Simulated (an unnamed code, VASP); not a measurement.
# Two plane-wave programs on HfSi2B4

```xyz
7
Lattice="6.0077 0.0000 0.0000 0.0000 6.0077 0.0000 0.0000 0.0000 5.1383" Properties=species:S:1:pos:R:3 pbc="T T T"
Hf    3.0039    3.0039    2.5692
Si    3.0039    3.0039    0.0000
Si    0.0000    0.0000    2.5692
B     1.3845    1.3845    2.5692
B     4.6232    4.6232    2.5692
B     1.3845    4.6232    2.5692
B     4.6232    1.3845    2.5692
```

Alike in both runs: functional PBE; k mesh 4 × 4 × 4; occupations gaussian, width 0.2 eV; no spin polarisation.

The unnamed code relaxed the structure, and its values are those at the end. VASP's run is a single point on that final structure, the one shown.

```csv
,VASP,unnamed code
version,VASP 6.6.1,unnamed code
potentials or method,"VASP PAW PBE potentials, release 64 (Hf_pv, Si, B)","scalar-relativistic, plane waves, PAW"
plane-wave cutoff (eV),500,420
valence electrons in the cell,30,46
```

VASP gave:

| Quantity | Value |
| --- | --- |
| gap on the k mesh at the Fermi level (eV) | none |
| pressure (GPa) | 0.2 |
| rms of the force components (eV/Å) | 0.032 |

Question: Estimate the unnamed code's values.

Answer: gap on the k mesh at the Fermi level (eV): none; pressure (GPa): 0.0; rms of the force components (eV/Å): 0.001.

A gap of «none» marks a metal or a gap that the smearing closes. VASP's potentials hold 30 valence electrons a cell and the unnamed code's 46, so a difference there can come from the potentials and not from the codes.

Spin-orbit coupling is off throughout.

Run times:

- unnamed code: 71 s of wall time on 1 thread of an Intel Xeon Platinum 8259CL (Skylake/Cascade Lake), started by `dft run input.yaml --threads 1 --pin off --max-ram 2560MiB --backend cpu --events-out ev --progress --plain --runs-dir out`.

Each time is that of a single run on a host shared with other jobs, which can slow it. The unnamed code's time covers its whole relaxation, of 14 steps. The unnamed code was a development build. These times show the scale of the cost.
